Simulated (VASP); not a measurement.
# SrO (I4/mmm) in VASP: a series of runs

Aim: see how the results for SrO move with the level of theory and the settings. Levels: r2SCAN, HSE06. Tasks: single point.

All numbers are computed with VASP 6.6.1; they aren't measurements. Logs are shortened: lines on timing, memory, paths and dates and some standing lists are left out, and cuts for length are marked.

### Step 1. The cell of the first run

It takes space group I4/mmm (No. 139, tetragonal). Conventional cell: a = 3.758 Å, b = 3.758 Å, c = 5.082 Å, α = 90.00°, β = 90.00°, γ = 90.00°. Within 3.4 Å of Sr (site symmetry 4/mmm) lie 6 O at 2.54 to 2.66 Å. Within 3.4 Å of O (site symmetry 4/mmm) lie 6 Sr at 2.54 to 2.66 Å.

### Step 2. Single point, r2SCAN, non-collinear spin, zero start, spin-orbit coupling (epitaxial xy strain +3.0%)

The input, POSCAR:

```
SrO
1.0
    0.0000000000      2.6572890957      2.5411939410
    2.6572890957      0.0000000000      2.5411939410
    2.6572890957      2.6572890957      0.0000000000
Sr O
1 1
Direct
    0.0000000000      0.0000000000      0.0000000000
    0.5000000000      0.5000000000      0.5000000000
```

The input, INCAR.step1:

```
SYSTEM = SrO
PREC = Accurate
ENCUT = 520
ISMEAR = 0
SIGMA = 0.01
LREAL = .False.
LASPH = .True.
NELM = 150
LNONCOLLINEAR = .True.
MAGMOM = 0 0 0 0 0 0
LSORBIT = .True.
GGA_COMPAT = .False.
NBANDS = 28
GGA = PE
ALGO = Normal
EDIFF = 1E-4
LWAVE = .True.
LCHARG = .False.
```

The input, INCAR.step2:

```
SYSTEM = SrO
PREC = Accurate
ENCUT = 520
EDIFF = 1E-6
ISMEAR = 0
SIGMA = 0.01
LREAL = .False.
LASPH = .True.
NELM = 150
ALGO = Normal
ISIF = 2
LWAVE = .False.
LCHARG = .False.
LNONCOLLINEAR = .True.
MAGMOM = 0 0 0 0 0 0
LORBIT = 11
LSORBIT = .True.
GGA_COMPAT = .False.
LORBMOM = .True.
METAGGA = R2SCAN
LMIXTAU = .True.
NBANDS = 28
ISTART = 1
```

The input, KPOINTS:

```
regular mesh
0
Gamma
  8 8 8
  0 0 0
```

Potentials or basis: VASP PAW PBE potentials, release 64 (Sr_sv, O).

Started as:

```console
cat potpaw_PBE.64/Sr_sv/POTCAR potpaw_PBE.64/O/POTCAR > POTCAR
cp INCAR.step1 INCAR
mpirun -np 1 vasp_ncl > vasp.out
cp INCAR.step2 INCAR
mpirun -np 1 vasp_ncl > vasp.out
```

OUTCAR:

```text
SYSTEM = SrO
   PREC = Accurate
   ENCUT = 520
   EDIFF = 1E-6
   ISMEAR = 0
   LREAL = .False.
   LASPH = .True.
   NELM = 150
   ISIF = 2
   LNONCOLLINEAR = .True.
   LORBIT = 11
   LSORBIT = .True.
   METAGGA = R2SCAN
   ISTART = 1

 ion  position               nearest neighbor table
   1  0.000  0.000  0.000-   2 2.54   2 2.54   2 2.66   2 2.66   2 2.66   2 2.66
   2  0.500  0.500  0.500-   1 2.54   1 2.54   1 2.66   1 2.66   1 2.66   1 2.66

  LATTYP: Found a body centered tetragonal cell.
 ALAT       =     3.7579742783
 C/A-ratio  =     1.3524275329

  Lattice vectors:

 A1 = (   0.0000000000,  -2.6572890957,  -2.5411939410)
 A2 = (   0.0000000000,   2.6572890957,  -2.5411939410)
 A3 = (   2.6572890957,   0.0000000000,   2.5411939410)

Analysis of symmetry for initial positions (statically):
=====================================================================
 Subroutine PRICEL returns:
 Original cell was already a primitive cell.

 Routine SETGRP: Setting up the symmetry group for a
 body centered tetragonal supercell.

 Subroutine GETGRP returns: Found 16 space group operations
 (whereof 16 operations were pure point group operations)
 out of a pool of 16 trial point group operations.

The static configuration has the point symmetry D_4h.

Analysis of symmetry for dynamics (positions and initial velocities):
=====================================================================
 Subroutine PRICEL returns:
 Original cell was already a primitive cell.

 Routine SETGRP: Setting up the symmetry group for a
 body centered tetragonal supercell.

 Subroutine GETGRP returns: Found 16 space group operations
 (whereof 16 operations were pure point group operations)
 out of a pool of 16 trial point group operations.

The dynamic configuration has the point symmetry D_4h.

Analysis of structural, dynamic, and magnetic symmetry:
=====================================================================
 Subroutine PRICEL returns:
 Original cell was already a primitive cell.

 Routine SETGRP: Setting up the symmetry group for a
 body centered tetragonal supercell.

 Subroutine GETGRP returns: Found 16 space group operations
 (whereof 16 operations were pure point group operations)
 out of a pool of 16 trial point group operations.

The overall configuration has the point symmetry D_4h.

 Subroutine INISYM returns: Found 16 space group operations
 (whereof 16 operations are pure point group operations),
 and found     1 'primitive' translations

----------------------------------------------------------------------------------------
[... 919 lines left out ...]
    total drift:                                0.000000      0.000000      0.000000

  FREE ENERGIE OF THE ION-ELECTRON SYSTEM (eV)
  ---------------------------------------------------
  free  energy   TOTEN  =       -27.1065090236 eV

  energy  without entropy=      -27.1065090236  energy(sigma->0) =      -27.10650902

 orbital moment (x)

 # of ion     p       d       tot
 ----------------------------------------
  1         0.000   0.000   0.000
  2         0.000   0.000   0.000
 ----------------------------------------
            0.000   0.000   0.000

 orbital moment (y)

 # of ion     p       d       tot
 ----------------------------------------
  1         0.000  -0.000  -0.000
  2         0.000   0.000   0.000
 ----------------------------------------
            0.000  -0.000  -0.000

 orbital moment (z)

 # of ion     p       d       tot
 ----------------------------------------
  1         0.000   0.000   0.000
  2         0.000   0.000   0.000
 ----------------------------------------
            0.000   0.000   0.000

 Spin-Orbit-Coupling matrix elements

 Ion:    1  E_soc:     -0.1628504
 l=   1
     0.0000000    -0.0271431    -0.0270712
    -0.0271431     0.0000000    -0.0271431
    -0.0270712    -0.0271431     0.0000000
 l=   2
     0.0000000    -0.0000014     0.0000000    -0.0000014    -0.0000194
    -0.0000014     0.0000000    -0.0000172    -0.0000013    -0.0000050
     0.0000000    -0.0000172     0.0000000    -0.0000172     0.0000000
    -0.0000014    -0.0000013    -0.0000172     0.0000000    -0.0000050
    -0.0000194    -0.0000050     0.0000000    -0.0000050     0.0000000
 l=   3
     0.0000000     0.0000000     0.0000000     0.0000000     0.0000000     0.0000000     0.0000000
     0.0000000     0.0000000     0.0000000     0.0000000     0.0000000     0.0000000     0.0000000
     0.0000000     0.0000000     0.0000000     0.0000000     0.0000000     0.0000000     0.0000000
     0.0000000     0.0000000     0.0000000     0.0000000     0.0000000     0.0000000     0.0000000
     0.0000000     0.0000000     0.0000000     0.0000000     0.0000000     0.0000000     0.0000000
     0.0000000     0.0000000     0.0000000     0.0000000     0.0000000     0.0000000     0.0000000
     0.0000000     0.0000000     0.0000000     0.0000000     0.0000000     0.0000000     0.0000000

 Ion:    2  E_soc:     -0.0002837
 l=   1
     0.0000000    -0.0000484    -0.0000451
    -0.0000484     0.0000000    -0.0000484
    -0.0000451    -0.0000484     0.0000000
 l=   2
     0.0000000     0.0000000     0.0000000     0.0000000     0.0000000
     0.0000000     0.0000000     0.0000000     0.0000000     0.0000000
     0.0000000     0.0000000     0.0000000     0.0000000     0.0000000
     0.0000000     0.0000000     0.0000000     0.0000000     0.0000000
     0.0000000     0.0000000     0.0000000     0.0000000     0.0000000
 l=   3
     0.0000000     0.0000000     0.0000000     0.0000000     0.0000000     0.0000000     0.0000000
     0.0000000     0.0000000     0.0000000     0.0000000     0.0000000     0.0000000     0.0000000
     0.0000000     0.0000000     0.0000000     0.0000000     0.0000000     0.0000000     0.0000000
     0.0000000     0.0000000     0.0000000     0.0000000     0.0000000     0.0000000     0.0000000
     0.0000000     0.0000000     0.0000000     0.0000000     0.0000000     0.0000000     0.0000000
     0.0000000     0.0000000     0.0000000     0.0000000     0.0000000     0.0000000     0.0000000
     0.0000000     0.0000000     0.0000000     0.0000000     0.0000000     0.0000000     0.0000000

 total charge

# of ion       s       p       d       tot
------------------------------------------
    1        2.012   5.909   0.220   8.141
    2        1.554   3.430   0.000   4.984
--------------------------------------------------
tot          3.565   9.339   0.220  13.125

 magnetization (x)

# of ion       s       p       d       tot
------------------------------------------
    1        0.000   0.000   0.000   0.000
    2        0.000   0.000   0.000   0.000
--------------------------------------------------
tot          0.000   0.000   0.000   0.000

 magnetization (y)

# of ion       s       p       d       tot
------------------------------------------
    1        0.000   0.000   0.000   0.000
    2       -0.000   0.000   0.000  -0.000
--------------------------------------------------
tot         -0.000   0.000   0.000  -0.000

 magnetization (z)

# of ion       s       p       d       tot
------------------------------------------
    1       -0.000   0.000   0.000   0.000
    2       -0.000   0.000   0.000  -0.000
--------------------------------------------------
tot         -0.000   0.000   0.000  -0.000
```

OSZICAR.step1:

```text
N       E                     dE             d eps       ncg     rms          rms(c)
DAV:   1     0.857274916445E+02    0.85727E+02   -0.81812E+03  3304   0.111E+03
DAV:   2    -0.877520215942E+01   -0.94503E+02   -0.88369E+02  4316   0.256E+02
DAV:   3    -0.141992336957E+02   -0.54240E+01   -0.53849E+01  4916   0.529E+01
DAV:   4    -0.143375931433E+02   -0.13836E+00   -0.13820E+00  4416   0.653E+00
DAV:   5    -0.143386386012E+02   -0.10455E-02   -0.10454E-02  4296   0.622E-01    0.207E+01
DAV:   6    -0.122564379941E+02    0.20822E+01   -0.73244E+00  3472   0.208E+01    0.218E+01
DAV:   7    -0.121313233202E+02    0.12511E+00   -0.59303E-01  3944   0.626E+00    0.130E+01
DAV:   8    -0.121216983005E+02    0.96250E-02   -0.14795E-01  3644   0.393E+00    0.181E+00
DAV:   9    -0.121221599673E+02   -0.46167E-03   -0.75904E-03  5044   0.640E-01    0.386E-01
DAV:  10    -0.121226929183E+02   -0.53295E-03   -0.48671E-04  3732   0.173E-01    0.179E-01
DAV:  11    -0.121233843182E+02   -0.69140E-03   -0.61063E-04  3432   0.188E-01    0.351E-02
DAV:  12    -0.121233931365E+02   -0.88182E-05   -0.17526E-05  2588   0.376E-02
   1 F= -.12123393E+02 E0= -.12123393E+02  d E =-.768236E-94  mag=    -0.0000    -0.0000     0.0000
```

Wall time 19 min (1 thread of Intel Xeon 8259CL, shared host); peak memory 0.34 GiB.

What came out:

* Free energy: -27.1065 eV
* Pressure: -2.9 GPa
* Net moment: 0.00 μB per cell
* Valence electrons inside the program's atomic spheres: Sr 8.14; O 4.98

Stress tensor (GPa, compression positive):
```
-4.70  0.00  0.00
 0.00 -4.70  0.00
 0.00  0.00  0.65
```

Moments on the atoms (μB; x, y, z):
```
Sr  0.00 0.00 0.00
O   0.00 0.00 0.00
```

Caveat: the cell differs from its parent crystal (epitaxial xy strain +3.0%); the stress differs along the axes, from -5 to 1 GPa; the PAW data sets were made with another functional, which shifts forces and pressure a little.

### Step 3. Single point, r2SCAN, non-collinear spin, zero start, spin-orbit coupling (epitaxial xy strain +4.0%)

The input, POSCAR:

```
SrO
1.0
    0.0000000000      2.6830880189      2.5299257842
    2.6830880189      0.0000000000      2.5299257842
    2.6830880189      2.6830880189      0.0000000000
Sr O
1 1
Direct
    0.0000000000      0.0000000000      0.0000000000
    0.5000000000      0.5000000000      0.5000000000
```

The input, INCAR.step1:

```
PREC = Accurate
ENCUT = 520
ISMEAR = 0
SIGMA = 0.01
LREAL = F
LASPH = T
NELM = 150
MAGMOM = 0 0 0 0 0 0
LSORBIT = T
GGA_COMPAT = F
NBANDS = 28
GGA = PE
ALGO = Normal
EDIFF = 1E-4
LWAVE = T
LCHARG = F
```

The input, INCAR.step2:

```
PREC = Accurate
ENCUT = 520
EDIFF = 1E-6
ISMEAR = 0
SIGMA = 0.01
LREAL = F
LASPH = T
NELM = 150
ALGO = Normal
ISIF = 2
LWAVE = F
LCHARG = T
MAGMOM = 0 0 0 0 0 0
LORBIT = 11
LSORBIT = T
GGA_COMPAT = F
LORBMOM = T
METAGGA = R2SCAN
LMIXTAU = T
LVHAR = T
NBANDS = 28
ISTART = 1
```

The input, KPOINTS:

```
Automatic mesh
0
Gamma
  8 8 8
```

Potentials or basis: VASP PAW PBE potentials, release 64 (Sr_sv, O).

Started as:

```console
cat potpaw_PBE.64/Sr_sv/POTCAR potpaw_PBE.64/O/POTCAR > POTCAR
cp INCAR.step1 INCAR
mpirun -np 1 vasp_ncl > vasp.out
cp INCAR.step2 INCAR
mpirun -np 1 vasp_ncl > vasp.out
```

OUTCAR:

```text
PREC = Accurate
   ENCUT = 520
   EDIFF = 1E-6
   ISMEAR = 0
   LREAL = F
   LASPH = T
   NELM = 150
   ISIF = 2
   LORBIT = 11
   LSORBIT = T
   METAGGA = R2SCAN
   ISTART = 1

 ion  position               nearest neighbor table
   1  0.000  0.000  0.000-   2 2.53   2 2.53   2 2.68   2 2.68   2 2.68   2 2.68
   2  0.500  0.500  0.500-   1 2.53   1 2.53   1 2.68   1 2.68   1 2.68   1 2.68

  LATTYP: Found a body centered tetragonal cell.
 ALAT       =     3.7944594654
 C/A-ratio  =     1.3334841536

  Lattice vectors:

 A1 = (   0.0000000000,  -2.6830880189,  -2.5299257842)
 A2 = (   0.0000000000,   2.6830880189,  -2.5299257842)
 A3 = (   2.6830880189,   0.0000000000,   2.5299257842)

Analysis of symmetry for initial positions (statically):
[... 1037 lines left out ...]
 l=   3
     0.0000000     0.0000000     0.0000000     0.0000000     0.0000000     0.0000000     0.0000000
     0.0000000     0.0000000     0.0000000     0.0000000     0.0000000     0.0000000     0.0000000
     0.0000000     0.0000000     0.0000000     0.0000000     0.0000000     0.0000000     0.0000000
     0.0000000     0.0000000     0.0000000     0.0000000     0.0000000     0.0000000     0.0000000
     0.0000000     0.0000000     0.0000000     0.0000000     0.0000000     0.0000000     0.0000000
     0.0000000     0.0000000     0.0000000     0.0000000     0.0000000     0.0000000     0.0000000
     0.0000000     0.0000000     0.0000000     0.0000000     0.0000000     0.0000000     0.0000000

 total charge

# of ion       s       p       d       tot
------------------------------------------
    1        2.011   5.907   0.216   8.134
    2        1.553   3.425   0.000   4.979
--------------------------------------------------
tot          3.564   9.332   0.216  13.112

 magnetization (x)

# of ion       s       p       d       tot
------------------------------------------
    1        0.000   0.000  -0.000  -0.000
    2       -0.000   0.000   0.000  -0.000
--------------------------------------------------
tot         -0.000   0.000  -0.000  -0.000

 magnetization (y)

# of ion       s       p       d       tot
------------------------------------------
    1        0.000   0.000   0.000   0.000
    2        0.000   0.000   0.000   0.000
--------------------------------------------------
tot          0.000   0.000   0.000   0.000

 magnetization (z)

# of ion       s       p       d       tot
------------------------------------------
    1       -0.000   0.000   0.000   0.000
    2        0.000  -0.000   0.000  -0.000
--------------------------------------------------
tot         -0.000  -0.000   0.000  -0.000
```

OUTCAR.step1:

```text
PREC = Accurate
   ENCUT = 520
   ISMEAR = 0
   LREAL = F
   LASPH = T
   NELM = 150
   LSORBIT = T
[... 1028 lines left out ...]
     0.0000000     0.0000000     0.0000000     0.0000000     0.0000000     0.0000000     0.0000000
     0.0000000     0.0000000     0.0000000     0.0000000     0.0000000     0.0000000     0.0000000
     0.0000000     0.0000000     0.0000000     0.0000000     0.0000000     0.0000000     0.0000000
     0.0000000     0.0000000     0.0000000     0.0000000     0.0000000     0.0000000     0.0000000
     0.0000000     0.0000000     0.0000000     0.0000000     0.0000000     0.0000000     0.0000000
     0.0000000     0.0000000     0.0000000     0.0000000     0.0000000     0.0000000     0.0000000

=======================================================================

 ========================================================
```

OSZICAR.step1:

```text
N       E                     dE             d eps       ncg     rms          rms(c)
DAV:   1     0.849230618242E+02    0.84923E+02   -0.81257E+03  3304   0.110E+03
DAV:   2    -0.863302313867E+01   -0.93556E+02   -0.87709E+02  4196   0.254E+02
DAV:   3    -0.141936133540E+02   -0.55606E+01   -0.55171E+01  5012   0.536E+01
DAV:   4    -0.143331930509E+02   -0.13958E+00   -0.13941E+00  4352   0.656E+00
DAV:   5    -0.143340611296E+02   -0.86808E-03   -0.86801E-03  4288   0.599E-01    0.204E+01
DAV:   6    -0.122472278953E+02    0.20868E+01   -0.74476E+00  3476   0.207E+01    0.216E+01
DAV:   7    -0.121149366590E+02    0.13229E+00   -0.59784E-01  3928   0.633E+00    0.128E+01
DAV:   8    -0.121047248836E+02    0.10212E-01   -0.15102E-01  3628   0.398E+00    0.180E+00
DAV:   9    -0.121052483428E+02   -0.52346E-03   -0.77595E-03  5152   0.639E-01    0.398E-01
DAV:  10    -0.121057806770E+02   -0.53233E-03   -0.42746E-04  3724   0.166E-01    0.185E-01
DAV:  11    -0.121064981939E+02   -0.71752E-03   -0.64423E-04  3428   0.191E-01    0.378E-02
DAV:  12    -0.121065071870E+02   -0.89931E-05   -0.16949E-05  2664   0.368E-02
   1 F= -.12106507E+02 E0= -.12106507E+02  d E =-.473963E-23  mag=     0.0000     0.0000    -0.0000
```

Wall time 17 min (1 thread of Intel Xeon 8259CL, shared host); peak memory 0.34 GiB.

Results:

```yaml
Free_energy: -27.0829 eV
Pressure: -3.8 GPa
Net_moment: 0.00 μB per cell
Valence_electrons_inside_the_program's_atomic_spheres: Sr 8.13; O 4.98
```

Stress tensor (GPa, compression positive):
```
-6.00  0.00  0.00
 0.00 -6.00  0.00
 0.00  0.00  0.65
```

Moments on the atoms (μB; x, y, z):
```
Sr  0.00 0.00 0.00
O   0.00 0.00 0.00
```

Caveat: the cell differs from its parent crystal (epitaxial xy strain +4.0%); the stress differs along the axes, from -6 to 1 GPa; the PAW data sets were made with another functional, which shifts forces and pressure a little.

### Step 4. Single point, HSE06 (epitaxial xy strain +4.0%)

POSCAR is that of step 3.

The input, INCAR.step1:

```
ALGO = Normal
EDIFF = 1E-5
ENCUT = 520
GGA = PE
ISIF = 2
ISMEAR = 0
LASPH = T
LCHARG = F
LREAL = F
LWAVE = T
NBANDS = 15
NELM = 100
PREC = Accurate
SIGMA = 0.01
```

The input, INCAR.step2:

```
ALGO = Normal
EDIFF = 1E-6
ENCUT = 520
GGA = PE
HFSCREEN = 0.2079
ISIF = 2
ISMEAR = 0
ISTART = 1
LASPH = T
LCHARG = F
LHFCALC = T
LREAL = F
LWAVE = F
NBANDS = 15
NELM = 100
PREC = Accurate
PRECFOCK = Normal
SIGMA = 0.01
```

The input, KPOINTS:

```
k-points
0
Gamma
  6 6 6
```

Started as:

```console
cat potpaw_PBE.64/Sr_sv/POTCAR potpaw_PBE.64/O/POTCAR > POTCAR
cp INCAR.step1 INCAR
mpirun -np 1 vasp_std > vasp.out
cp INCAR.step2 INCAR
mpirun -np 1 vasp_std > vasp.out
```

Wall time 38 min (1 thread of AMD EPYC 9R45 (Zen 5), shared host); peak memory 0.26 GiB.

It converged, with:

```
Free energy            : -14.1291 eV
Pressure               : -4.0 GPa
Band gap on the k mesh : 4.51 eV (least direct gap 4.79 eV)
```

Stress tensor (GPa, compression positive):
```
-5.99  0.00  0.00
 0.00 -5.99  0.00
 0.00  0.00 -0.02
```

Levels at points of the mesh, in eV from the valence-band top:
```tsv
k point	band 5	band 6	band 7	band 8	band 9	band 10	band 11	band 12
(0.00, 0.00, 0.00)	-15.08	-0.14	-0.14	0.00	4.79	7.48	7.48	7.89
(0.50, 0.00, 0.00)	-14.07	-2.23	-1.20	-1.15	7.80	9.28	10.15	10.26
(0.50, 0.50, 0.00)	-15.48	-0.48	-0.30	-0.30	4.51	8.97	11.46	11.55
(0.50, 0.00, 0.50)	-15.35	-0.78	-0.29	-0.11	4.75	8.86	11.29	11.54
```

Caveat: the cell differs from its parent crystal (epitaxial xy strain +4.0%); the stress differs along the axes, from -6 to -0 GPa; the PAW data sets were made with another functional, which shifts forces and pressure a little. A k mesh can miss the band edges.

### Step 5. The runs side by side

| level | spin | cell | k mesh | grid for exact exchange (PRECFOCK) | share of exact exchange | screening parameter | pressure (GPa) | moment (μB) |
| --- | --- | --- | --- | --- | --- | --- | --- | --- |
| r2SCAN | non-collinear, zero start, SOC | a = 3.677, b = 3.677, c = 3.758 Å, angles 59.3, 59.3, 61.5°, 2 atoms | 8 × 8 × 8 | - | - | - | -2.9 | 0.00 |
| r2SCAN | non-collinear, zero start, SOC | a = 3.688, b = 3.688, c = 3.794 Å, angles 59.0, 59.0, 61.9°, 2 atoms | 8 × 8 × 8 | - | - | - | -3.8 | 0.00 |
| HSE06 | off | a = 3.688, b = 3.688, c = 3.794 Å, angles 59.0, 59.0, 61.9°, 2 atoms | 6 × 6 × 6 | Normal | 0.25 | 0.2079 1/Å | -4.0 | - |

Alike in all rows: task single point; potentials or basis VASP PAW PBE potentials, release 64 (Sr_sv, O); cutoff (eV) 520; smearing gaussian 0.01 eV.

Caveats: the PAW data sets were made with another functional, which shifts forces and pressure a little; the stress differs along the axes, from -5 to 1 GPa (at least some runs); the stress differs along the axes, from -6 to 1 GPa (at least some runs); the stress differs along the axes, from -6 to -0 GPa (at least some runs).

Absolute energies hang on the potentials; compare differences alone.
